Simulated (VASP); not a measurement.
# Cr (Pm-3m) in VASP: further runs

Cr is run at these levels: BLYP; tasks: single point.

Everything below comes from runs of VASP 6.6.1. Logs are shortened: lines on timing, memory, paths and dates and some standing lists are left out, and cuts for length are marked.

### Step 1. The cell of the first run

It takes space group Pm-3m (No. 221, cubic). The conventional cell has a = 2.336 Å, b = 2.336 Å, c = 2.336 Å, α = 90.00°, β = 90.00°, γ = 90.00°. Cr (site symmetry m-3m) has 6 Cr at 2.34 Å within 3.1 Å.

### Step 2. Single point, BLYP (volume scaled by 0.96)

File INCAR:

```
SYSTEM = Cr
  PREC = Accurate
  ENCUT = 520
  EDIFF = 1E-6
  ISMEAR = -1
  SIGMA = 0.1
  LREAL = .FALSE.
  LASPH = .TRUE.
  NELM = 60
  ALGO = Normal
  ISIF = 2
  LWAVE = .FALSE.
  LCHARG = .TRUE.
  GGA = B5
  ALDAX = 1.0
  AGGAX = 1.0
  AGGAC = 1.0
  ALDAC = 0.0
  LELF = .TRUE.
  LVHAR = .TRUE.
  NBANDS = 12
```

File KPOINTS:

```
Automatic mesh
0
G
  15 15 15
  0 0 0
```

File POSCAR:

```
Cr
1.0
    2.3355957285      0.0000000000      0.0000000000
    0.0000000000      2.3355957285      0.0000000000
    0.0000000000      0.0000000000      2.3355957285
Cr
1
Direct
    0.0000000000      0.0000000000      0.0000000000
```

Potentials or basis: VASP PAW PBE potentials, release 64 (Cr_pv).

On the command line:

```sh
$ cat potpaw_PBE.64/Cr_pv/POTCAR > POTCAR
$ mpirun -np 1 vasp_std > vasp.out
```

OUTCAR:

```text
SYSTEM = Cr
   PREC = Accurate
   ENCUT = 520
   EDIFF = 1E-6
   ISMEAR = -1
   LREAL = .FALSE.
   LASPH = .TRUE.
   NELM = 60
   ISIF = 2
   GGA = B5

 ion  position               nearest neighbor table
   1  0.000  0.000  0.000-

  LATTYP: Found a simple cubic cell.
 ALAT       =     2.3355957285

  Lattice vectors:

 A1 = (   2.3355957285,   0.0000000000,   0.0000000000)
 A2 = (   0.0000000000,   2.3355957285,   0.0000000000)
 A3 = (   0.0000000000,   0.0000000000,   2.3355957285)

Analysis of symmetry for initial positions (statically):
=====================================================================
 Subroutine PRICEL returns:
 Original cell was already a primitive cell.

 Routine SETGRP: Setting up the symmetry group for a
 simple cubic supercell.

 Subroutine GETGRP returns: Found 48 space group operations
 (whereof 48 operations were pure point group operations)
 out of a pool of 48 trial point group operations.

The static configuration has the point symmetry O_h .

Analysis of symmetry for dynamics (positions and initial velocities):
=====================================================================
 Subroutine PRICEL returns:
 Original cell was already a primitive cell.

 Routine SETGRP: Setting up the symmetry group for a
 simple cubic supercell.

 Subroutine GETGRP returns: Found 48 space group operations
 (whereof 48 operations were pure point group operations)
 out of a pool of 48 trial point group operations.

The dynamic configuration has the point symmetry O_h .

 Subroutine INISYM returns: Found 48 space group operations
 (whereof 48 operations are pure point group operations),
 and found     1 'primitive' translations

----------------------------------------------------------------------------------------

                                     Primitive cell

  volume of cell :      12.7407

  direct lattice vectors                    reciprocal lattice vectors
     2.335595728  0.000000000  0.000000000     0.428156289  0.000000000  0.000000000
     0.000000000  2.335595728  0.000000000     0.000000000  0.428156289  0.000000000
     0.000000000  0.000000000  2.335595728     0.000000000  0.000000000  0.428156289

  length of vectors
     2.335595728  2.335595728  2.335595728     0.428156289  0.428156289  0.428156289

  position of ions in fractional coordinates (direct lattice)
     0.000000000  0.000000000  0.000000000

  ion indices of the primitive-cell ions
   primitive index   ion index
                 1           1

----------------------------------------------------------------------------------------

 KPOINTS: Automatic mesh

Automatic generation of k-mesh.
 Grid dimensions read from file:
 generate k-points for:   15   15   15

 Generating k-lattice:

  Cartesian coordinates                     Fractional coordinates (reciprocal lattice)
     0.028543753  0.000000000  0.000000000     0.066666667  0.000000000  0.000000000
     0.000000000  0.028543753  0.000000000     0.000000000  0.066666667  0.000000000
     0.000000000  0.000000000  0.028543753     0.000000000  0.000000000  0.066666667

  Length of vectors
     0.028543753  0.028543753  0.028543753

  Shift w.r.t. Gamma in fractional coordinates (k-lattice)
     0.000000000  0.000000000  0.000000000

 Subroutine IBZKPT returns following result:
 ===========================================

 Found    120 irreducible k-points:

 Following reciprocal coordinates:
            Coordinates               Weight
  0.000000  0.000000  0.000000      1.000000
  0.066667  0.000000  0.000000      6.000000
  0.133333  0.000000  0.000000      6.000000
  0.200000  0.000000  0.000000      6.000000
  0.266667  0.000000  0.000000      6.000000
  0.333333  0.000000  0.000000      6.000000
[... 16 lines left out ...]
  0.266667  0.200000  0.000000     24.000000
  0.333333  0.200000  0.000000     24.000000
 [... further k-points ...]
   k-points           NKPTS =    120   k-points in BZ     NKDIM =    120   number of bands    NBANDS=     12
   number of dos      NEDOS =    301   number of ions     NIONS =      1
   total plane-waves  NPLWV =   5832
   dimension x,y,z NGX =    18 NGY =   18 NGZ =   18
   dimension x,y,z NGXF=    36 NGYF=   36 NGZF=   36
   ions per type =               1
   NGX,Y,Z   is equivalent  to a cutoff of  12.81, 12.81, 12.81 a.u.
   NGXF,Y,Z  is equivalent  to a cutoff of  25.62, 25.62, 25.62 a.u.
 SYSTEM =  Cr
   PREC   = accura    normal or accurate (medium, high low for compatibility)
   ISTART =      0    job   : 0-new  1-cont  2-samecut
   ICHARG =      2    charge: 1-file 2-atom 10-const
   ISPIN  =      1    spin polarized calculation?
   LNONCOLLINEAR =      F non collinear calculations
   LSORBIT =      F    spin-orbit coupling
   LASPH  =      T    aspherical Exc in radial PAW
   ENCUT  =  520.0 eV  38.22 Ry    6.18 a.u.   4.34  4.34  4.34*2*pi/ulx,y,z
   NELM   =     60;   NELMIN=  2; NELMDL= -5     # of ELM steps
   EDIFF  = 0.1E-05   stopping-criterion for ELM
   LREAL  =      F    real-space projection
   EDIFFG = 0.1E-04   stopping-criterion for IOM
   NSW    =      0    number of steps for IOM
   IBRION =     -1    ionic relax: 0-MD 1-quasi-New 2-CG
   NFREE  =      0    steps in history (QN), initial steepest desc. (CG)
   ISIF   =      2    stress and relaxation
   ISYM   =      2    0-nonsym 1-usesym 2-fastsym
   POTIM  = 0.5000    time-step for ionic-motion
   TEBEG  =    0.0;   TEEND  =   0.0 temperature during run
   PSTRESS=    0.0 pullay stress
   NELECT =      12.0000    total number of electrons
   NUPDOWN=      -1.0000    fix difference up-down
   EMIN   =  10.00;   EMAX   =-10.00  energy-range for DOS
   EFERMI =   0.00;   METHOD = LEGACY
   ISMEAR =    -1;   SIGMA  =   0.10  broadening in eV -4-tet -1-fermi 0-gaus
   EFERMI_NEDOS =   21; number of points for ismear=-14 and -15
   IALGO  =     38    algorithm
   IMIX   =      4    mixing-type and parameters
     AMIX     =   0.40;   BMIX     =  1.00
     AMIX_MAG =   1.60;   BMIX_MAG =  1.00
  volume/ion in A,a.u.               =      12.74        85.98
  Fermi-wavevector in a.u.,A,eV,Ry     =   1.604738  3.032516 35.037523  2.575185
  Thomas-Fermi vector in A             =   2.701195
   LORBIT       =      0    0 simple, 1 ext, 2 COOP (PROOUT), +10 PAW based schemes
   GGA     = B5    functional components
   LHFCALC =     F    Hartree Fock is set to
   AEXX    =    0.0000 exact exchange contribution
   IVDW    =     0    specifies the selected vdW correction
   LEPSILON=     F    determine dielectric tensor
   LRPA    =     F    only Hartree local field effects (RPA)
 non-spin polarized calculation
  energy-cutoff  :      520.00
  volume of cell :       12.74
 maximum number of plane-waves:       354
 NGX is ok and might be reduce to    18
   NGX =  9   NGY =  9   NGZ =  9

 number of electron      11.9999999 magnetization

 Free energy of the ion-electron system (eV)
  ---------------------------------------------------
  ext. energy  EPLUGINS =         0.00000000
  ---------------------------------------------------
  free energy    TOTEN  =        -7.49188230 eV

  energy without entropy =       -7.44151074  energy(sigma->0) =       -7.46669652

 E-fermi :  10.1696     XC(G=0): -12.3872

 val. band max:       10.1590607767   @ k =   0.4667   0.4667   0.1333
 cond. band min:      10.1713801459   @ k =   0.4000   0.2667   0.0000
 fundamental gap:      0.0123193692
 Fermi energy:        10.1696278727

 k-point     1 :       0.0000    0.0000    0.0000
  band No.  band energies     occupation
      1     -32.1788      2.00000
      2     -32.1788      2.00000
      3     -32.1788      2.00000
      4       3.0434      2.00000
      5       6.9524      2.00000
      6       6.9524      2.00000
      7      12.6706      0.00000
      8      12.6706      0.00000
      9      12.6706      0.00000
     10      17.3933      0.00000
     11      29.9949      0.00000
     12      29.9949      0.00000

 k-point     2 :       0.0667    0.0000    0.0000
  band No.  band energies     occupation
      1     -32.2266      2.00000
      2     -32.1748      2.00000
      3     -32.1748      2.00000
      4       3.1865      2.00000
      5       6.9827      2.00000
      6       7.0574      2.00000
      7      12.5718      0.00000
      8      12.5718      0.00000
      9      12.6782      0.00000
     10      17.3932      0.00000
     11      28.7138      0.00000
     12      30.2119      0.00000

 k-point     3 :       0.1333    0.0000    0.0000
  band No.  band energies     occupation
      1     -32.3604      2.00000
      2     -32.1633      2.00000
      3     -32.1633      2.00000
      4       3.5989      2.00000
      5       7.0695      2.00000
      6       7.3633      2.00000
      7      12.3009      0.00000
      8      12.3010      0.00000
      9      12.6997      0.00000
     10      17.3932      0.00000
     11      26.3632      0.00000
     12      30.8384      0.00000
[... 286 lines left out ...]
 k-point    23 :       0.2667    0.2000    0.0000
  band No.  band energies     occupation
      1     -32.7307      2.00000
      2     -32.4892      2.00000
      3     -32.0954      2.00000
      4       5.8999      2.00000
      5       7.8659      2.00000
      6       8.9522      1.99999
      7      11.0796      0.00022
      8      11.6094      0.00000
      9      12.0973      0.00000
     10      17.3932      0.00000
     11      22.5784      0.00000
     12      26.3126      0.00000

 k-point    24 :       0.3333    0.2000    0.0000
  band No.  band energies     occupation
      1     -32.9319      2.00000
      2     -32.4667      2.00000
      3     -32.0771      2.00000
      4       6.5224      2.00000
      5       7.9567      2.00000
      6       9.2041      1.99987
      7      11.2645      0.00004
      8      11.4391      0.00001
      9      12.1424      0.00000
     10      17.3932      0.00000
     11      20.5692      0.00000
     12      27.1667      0.00000

 [... further k-points ...]
[... 5 lines left out ...]
  --------------------------------------------------------------------------------------
  -------------------------------------------------------------------------------------
  Total        0.6639368      0.6639368      0.6639368     -0.0000000      0.0000000      0.0000000
  in kB       83.4918934     83.4918934     83.4918934     -0.0000000      0.0000000      0.0000000
  external PRESSURE =      83.4918934 kB  Pullay stress =       0.0000000 kB

 VOLUME and BASIS-vectors are now :
 -----------------------------------------------------------------------------
  energy-cutoff  :      520.00
  volume of cell :       12.74
      direct lattice vectors                 reciprocal lattice vectors
     2.335595728  0.000000000  0.000000000     0.428156289  0.000000000  0.000000000
     0.000000000  2.335595728  0.000000000     0.000000000  0.428156289  0.000000000
     0.000000000  0.000000000  2.335595728     0.000000000  0.000000000  0.428156289

 POSITION                                       TOTAL-FORCE (eV/Angst)
 -----------------------------------------------------------------------------------
      0.00000      0.00000      0.00000         0.000000      0.000000      0.000000
 -----------------------------------------------------------------------------------
    total drift:                               -0.000000      0.000000      0.000000

  FREE ENERGIE OF THE ION-ELECTRON SYSTEM (eV)
  ---------------------------------------------------
  free  energy   TOTEN  =        -7.4918822971 eV

  energy  without entropy=       -7.4415107412  energy(sigma->0) =       -7.46669652
```

Wall time 7.3 s (1 thread of Intel Xeon 6975P-C (Granite Rapids), shared host); peak memory 0.13 GiB.

Results:

```
Free energy            : -7.4919 eV
Pressure               : 8.3 GPa
Band gap on the k mesh : zero (band 6 reaches 11.20 eV, above the bottom of band 7 at 9.47 eV)
```

Levels at points of the mesh, in eV from the Fermi level:
| k point | band 2 | band 3 | band 4 | band 5 | band 6 | band 7 | band 8 | band 9 | band 10 | band 11 |
| --- | --- | --- | --- | --- | --- | --- | --- | --- | --- | --- |
| (0.00, 0.00, 0.00) | -42.35 | -42.35 | -7.13 | -3.22 | -3.22 | 2.50 | 2.50 | 2.50 | 7.22 | 19.83 |

Caveat: the PAW data sets were made with another functional, which shifts forces and pressure a little; the run has no spin polarisation. Spin polarisation is off, so any magnetic state and its effect on volume and gap are missing.

(Continued in part 2 of 2.)
